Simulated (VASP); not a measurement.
# NaF (Pm-3m) in VASP: a series of runs

NaF is run at these levels: PBEsol; tasks: single point.

All numbers are computed with VASP 6.6.1; they aren't measurements. Logs are shortened: lines on timing, memory, paths and dates and some standing lists are left out, and cuts for length are marked.

## 1. The cell of the first run

It takes space group Pm-3m (No. 221, cubic). The conventional cell has a = 2.379 Å, b = 2.379 Å, c = 2.379 Å, α = 90.00°, β = 90.00°, γ = 90.00°. Na (site symmetry m-3m) has 8 F at 2.06 Å and 6 Na at 2.38 Å within 2.7 Å. F (site symmetry m-3m) has 8 Na at 2.06 Å and 6 F at 2.38 Å within 2.7 Å.

## 2. Single point, PBEsol

INCAR

```
SYSTEM = NaF
PREC     = Accurate       ! precision mode
ENCUT    = 600            ! plane-wave cutoff, eV
EDIFF    = 1E-6           ! SCF threshold, eV
ISMEAR   = 0              ! smearing method
SIGMA    = 0.1            ! smearing width, eV
LREAL    = .FALSE.        ! projectors in reciprocal space
LASPH    = .TRUE.         ! aspherical terms in the spheres
NELM     = 120            ! most SCF steps
ALGO     = Normal         ! electronic algorithm
ISIF     = 2              ! what is computed and relaxed
LWAVE    = .FALSE.        ! write WAVECAR
LCHARG   = .TRUE.         ! write CHGCAR
GGA      = PS             ! functional
LELF     = .TRUE.         ! ELF
LVHAR    = .TRUE.       
NBANDS   = 14             ! bands
GGA_COMPAT= .FALSE.
```

KPOINTS

```
regular mesh
0
G
  8 8 8
  0 0 0
```

POSCAR

```
NaF
1.0
    2.3785193017      0.0000000000      0.0000000000
    0.0000000000      2.3785193017      0.0000000000
    0.0000000000      0.0000000000      2.3785193017
Na F
1 1
Direct
    0.0000000000      0.0000000000      0.0000000000
    0.5000000000      0.5000000000      0.5000000000
```

Potentials or basis: VASP PAW PBE potentials, release 64 (Na_pv, F).

The run is started by

```bash
> cat potpaw_PBE.64/Na_pv/POTCAR potpaw_PBE.64/F/POTCAR > POTCAR
> mpirun -np 1 vasp_std > vasp.out
```

OUTCAR:

```text
SYSTEM = NaF
   PREC = Accurate
   ENCUT = 600
   EDIFF = 1E-6
   ISMEAR = 0
   LREAL = .FALSE.
   LASPH = .TRUE.
   NELM = 120
   ISIF = 2
   GGA = PS

 ion  position               nearest neighbor table
   1  0.000  0.000  0.000-   2 2.06   2 2.06   2 2.06   2 2.06   2 2.06   2 2.06   2 2.06   2 2.06

   2  0.500  0.500  0.500-   1 2.06   1 2.06   1 2.06   1 2.06   1 2.06   1 2.06   1 2.06   1 2.06

  LATTYP: Found a simple cubic cell.
 ALAT       =     2.3785193017

  Lattice vectors:

 A1 = (   2.3785193017,   0.0000000000,   0.0000000000)
 A2 = (   0.0000000000,   2.3785193017,   0.0000000000)
 A3 = (   0.0000000000,   0.0000000000,   2.3785193017)

Analysis of symmetry for initial positions (statically):
=====================================================================
 Subroutine PRICEL returns:
 Original cell was already a primitive cell.

 Routine SETGRP: Setting up the symmetry group for a
 simple cubic supercell.

 Subroutine GETGRP returns: Found 48 space group operations
 (whereof 48 operations were pure point group operations)
 out of a pool of 48 trial point group operations.

The static configuration has the point symmetry O_h .

Analysis of symmetry for dynamics (positions and initial velocities):
=====================================================================
 Subroutine PRICEL returns:
 Original cell was already a primitive cell.

 Routine SETGRP: Setting up the symmetry group for a
 simple cubic supercell.

 Subroutine GETGRP returns: Found 48 space group operations
 (whereof 48 operations were pure point group operations)
 out of a pool of 48 trial point group operations.

The dynamic configuration has the point symmetry O_h .

 Subroutine INISYM returns: Found 48 space group operations
 (whereof 48 operations are pure point group operations),
 and found     1 'primitive' translations

----------------------------------------------------------------------------------------

                                     Primitive cell

  volume of cell :      13.4561

  direct lattice vectors                    reciprocal lattice vectors
     2.378519302  0.000000000  0.000000000     0.420429634  0.000000000  0.000000000
     0.000000000  2.378519302  0.000000000     0.000000000  0.420429634  0.000000000
     0.000000000  0.000000000  2.378519302     0.000000000  0.000000000  0.420429634

  length of vectors
     2.378519302  2.378519302  2.378519302     0.420429634  0.420429634  0.420429634

  position of ions in fractional coordinates (direct lattice)
[... 91 lines left out ...]
   NUPDOWN=      -1.0000    fix difference up-down
   EMIN   =  10.00;   EMAX   =-10.00  energy-range for DOS
   EFERMI =   0.00;   METHOD = LEGACY
   ISMEAR =     0;   SIGMA  =   0.10  broadening in eV -4-tet -1-fermi 0-gaus
   EFERMI_NEDOS =   21; number of points for ismear=-14 and -15
   IALGO  =     38    algorithm
   IMIX   =      4    mixing-type and parameters
     AMIX     =   0.40;   BMIX     =  1.00
     AMIX_MAG =   1.60;   BMIX_MAG =  1.00
  volume/ion in A,a.u.               =       6.73        45.40
  Fermi-wavevector in a.u.,A,eV,Ry     =   1.658864  3.134799 37.440925  2.751830
  Thomas-Fermi vector in A             =   2.746372
   LORBIT       =      0    0 simple, 1 ext, 2 COOP (PROOUT), +10 PAW based schemes
   GGA     = PS    functional components
   LHFCALC =     F    Hartree Fock is set to
   AEXX    =    0.0000 exact exchange contribution
   IVDW    =     0    specifies the selected vdW correction
   LEPSILON=     F    determine dielectric tensor
   LRPA    =     F    only Hartree local field effects (RPA)
 non-spin polarized calculation
 Gauss-broadening in eV      SIGMA  =   0.10
  energy-cutoff  :      600.00
  volume of cell :       13.46
 maximum number of plane-waves:       468
 NGX is ok and might be reduce to    20

 number of electron      14.0000001 magnetization

 Free energy of the ion-electron system (eV)
  ---------------------------------------------------
  ext. energy  EPLUGINS =         0.00000000
  ---------------------------------------------------
  free energy    TOTEN  =        -6.91743270 eV

  energy without entropy =       -6.91743270  energy(sigma->0) =       -6.91743270

 E-fermi :   3.6333     XC(G=0): -12.9328

 val. band max:        3.2161341852   @ k =   0.5000   0.5000   0.0000
 cond. band min:      13.7413981802   @ k =   0.0000   0.0000   0.0000
 fundamental gap:     10.5252639951
 Fermi energy:         3.6332979094

 k-point     1 :       0.0000    0.0000    0.0000
  band No.  band energies     occupation
      1     -18.6013      2.00000
      2     -16.1950      2.00000
      3     -16.1950      2.00000
      4     -16.1950      2.00000
      5       2.6612      2.00000
      6       2.6612      2.00000
      7       2.6612      2.00000
      8      13.7414      0.00000
      9      20.5874      0.00000
     10      20.5874      0.00000
     11      36.1195      0.00000
     12      36.1195      0.00000
     13      36.1195      0.00000
     14      42.1502      0.00000
[... 377 lines left out ...]
      1     -17.9212      2.00000
      2     -16.9488      2.00000
      3     -16.1878      2.00000
      4     -16.1069      2.00000
      5      -0.2763      2.00000
      6       0.2914      2.00000
      7       2.5910      2.00000
      8      19.0376      0.00000
      9      22.4233      0.00000
     10      23.9836      0.00000
     11      25.6388      0.00000
     12      30.8047      0.00000
     13      30.8509      0.00000
     14      41.9534      0.00000

 [... further k-points ...]

------------------------ aborting loop because EDIFF is reached ----------------------------------------

  FORCE on cell =-STRESS in cart. coord.  units (eV):
  Direction    XX          YY          ZZ          XY          YZ          ZX
  --------------------------------------------------------------------------------------
  -------------------------------------------------------------------------------------
  Total        7.5892150      7.5892150      7.5892150      0.0000000      0.0000000     -0.0000000
  in kB      903.6232585    903.6232585    903.6232585      0.0000000      0.0000000     -0.0000000
  external PRESSURE =     903.6232585 kB  Pullay stress =       0.0000000 kB

 VOLUME and BASIS-vectors are now :
 -----------------------------------------------------------------------------
  energy-cutoff  :      600.00
  volume of cell :       13.46
      direct lattice vectors                 reciprocal lattice vectors
     2.378519302  0.000000000  0.000000000     0.420429634  0.000000000  0.000000000
     0.000000000  2.378519302  0.000000000     0.000000000  0.420429634  0.000000000
     0.000000000  0.000000000  2.378519302     0.000000000  0.000000000  0.420429634

 POSITION                                       TOTAL-FORCE (eV/Angst)
 -----------------------------------------------------------------------------------
      0.00000      0.00000      0.00000         0.000000      0.000000      0.000000
      1.18926      1.18926      1.18926         0.000000      0.000000      0.000000
 -----------------------------------------------------------------------------------
    total drift:                                0.000000      0.000000      0.000000

  FREE ENERGIE OF THE ION-ELECTRON SYSTEM (eV)
  ---------------------------------------------------
  free  energy   TOTEN  =        -6.9174327033 eV

  energy  without entropy=       -6.9174327033  energy(sigma->0) =       -6.91743270
```

stdout:

```text
POSCAR found type information on POSCAR NaF
 POSCAR found :  2 types and       2 ions
 scaLAPACK will be used
 -----------------------------------------------------------------------------
|                                                                             |
|                                                                             |
|     You enforced a specific xc type in the INCAR file but a different       |
|     I HOPE YOU KNOW WHAT YOU ARE DOING!                                     |
|                                                                             |
 -----------------------------------------------------------------------------

 LDA part: xc-table for (Slater+PW92), standard interpolation
 POSCAR, INCAR and KPOINTS ok, starting setup
 FFT: planning ... GRIDC
 FFT: planning ... GRID_SOFT
 FFT: planning ... GRID
 WAVECAR not read
 entering main loop
```

Run time: 5 s. Hardware: 1 thread of AMD EPYC 7R13 (Zen 3), shared host; peak memory 0.09 GiB.

Results:

```
Free energy            : -6.9174 eV
Pressure               : 90.4 GPa
Band gap on the k mesh : 10.53 eV (least direct gap 11.08 eV)
```

Caveat: the cell stands under pressure; the PAW data sets were made with another functional, which shifts forces and pressure a little.

## 3. Single point, PBEsol

INCAR

```
ALGO     = Normal         # electronic algorithm
EDIFF    = 1E-6           # SCF threshold, eV
ENCUT    = 600            # plane-wave cutoff, eV
GGA      = PS             # functional
GGA_COMPAT= False        
ISIF     = 2              # what is computed and relaxed
ISMEAR   = 0              # smearing method
LASPH    = True           # aspherical terms in the spheres
LCHARG   = True           # write CHGCAR
LELF     = True           # ELF
LREAL    = False          # projectors in reciprocal space
LVHAR    = True         
LWAVE    = False          # write WAVECAR
NBANDS   = 14             # bands
NELM     = 120            # most SCF steps
PREC     = Accurate       # precision mode
SIGMA    = 0.01           # smearing width, eV
```

KPOINTS

```
k-points
0
Gamma
  10 10 10
```

POSCAR is that of step 2.

Potentials or basis: VASP PAW PBE potentials, release 64 (Na_pv, F).

The run is started by

```bash
> cat potpaw_PBE.64/Na_pv/POTCAR potpaw_PBE.64/F/POTCAR > POTCAR
> mpirun -np 1 vasp_std > vasp.out
```

Run time: 7.5 s. Hardware: 1 thread of AMD EPYC 7R13 (Zen 3), shared host; peak memory 0.09 GiB.

The run converged. Its results:

```yaml
Free_energy: -6.9175 eV
Pressure: 90.4 GPa
Band_gap_on_the_k_mesh: 10.53 eV (least direct gap 11.08 eV)
```

Levels at points of the mesh, in eV from the valence-band top:
```csv
k point,band 3,band 4,band 5,band 6,band 7,band 8,band 9,band 10,band 11,band 12
"(0.00, 0.00, 0.00)",-19.41,-19.41,-0.56,-0.56,-0.56,10.53,17.37,17.37,32.90,32.90
"(0.50, 0.00, 0.00)",-19.27,-18.14,-4.88,-0.47,-0.47,15.64,17.42,23.47,24.53,30.14
"(0.50, 0.50, 0.00)",-20.28,-19.18,-3.26,-3.26,0.00,14.90,19.67,21.32,21.32,28.46
"(0.50, 0.50, 0.50)",-20.03,-19.48,-3.44,-3.44,-3.44,18.25,18.25,18.25,25.51,25.51
```

Caveat: the cell stands under pressure; the PAW data sets were made with another functional, which shifts forces and pressure a little.
